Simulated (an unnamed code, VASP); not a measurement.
I in VASP and in the unnamed code

```
I
1.0
     3.83233   -2.29898    0.00000
     3.83233    2.29898    0.00000
     0.00000    0.00000    9.76442
I
4
Direct
  0.84527 0.15473 0.88001
  0.34527 0.65473 0.61999
  0.15473 0.84527 0.11999
  0.65473 0.34527 0.38001
```

Alike in both runs: task single point; functional r2SCAN; k mesh 6 × 6 × 2; no spin polarisation.

|  | VASP | unnamed code |
| --- | --- | --- |
| version | VASP 6.6.1 | unnamed code |
| potentials or method | VASP PAW PBE potentials, release 64 (I) | plane waves, PAW |
| plane-wave cutoff (eV) | 520 | 500 |
| occupations | gaussian, width 0.01 eV | fixed |
| valence electrons in the cell | 28 | 68 |

```csv
,VASP,unnamed code,unnamed code less VASP
gap on the k mesh at the Fermi level (eV),1.30,1.31,+0.011
pressure (GPa),0.7,0.8,+0.05
"traceless stress, the component that is largest in VASP (GPa)",0.65,0.68,+0.032
rms of the force components (eV/Å),0.106,0.109,+0.0030
```

VASP's potentials were made for PBE, not for r2SCAN. Atom by atom the forces differ by 0.003 eV/Å (rms over components). VASP's potentials hold 28 valence electrons a cell and the unnamed code's 68, so a difference there can come from the potentials and not from the codes.

Spin-orbit coupling is off throughout.

How long it took:

- unnamed code: 20 s of wall time on 2 threads of an Arm Neoverse N1, started by `dft run input.yaml --threads 2 --pin off --max-ram 3686MiB --backend cpu --events-out ev --progress --plain --runs-dir out`.

Each run was timed once on a host shared with other jobs, which can slow it. A run may also have computed things that aren't shown. The unnamed code was a development build.
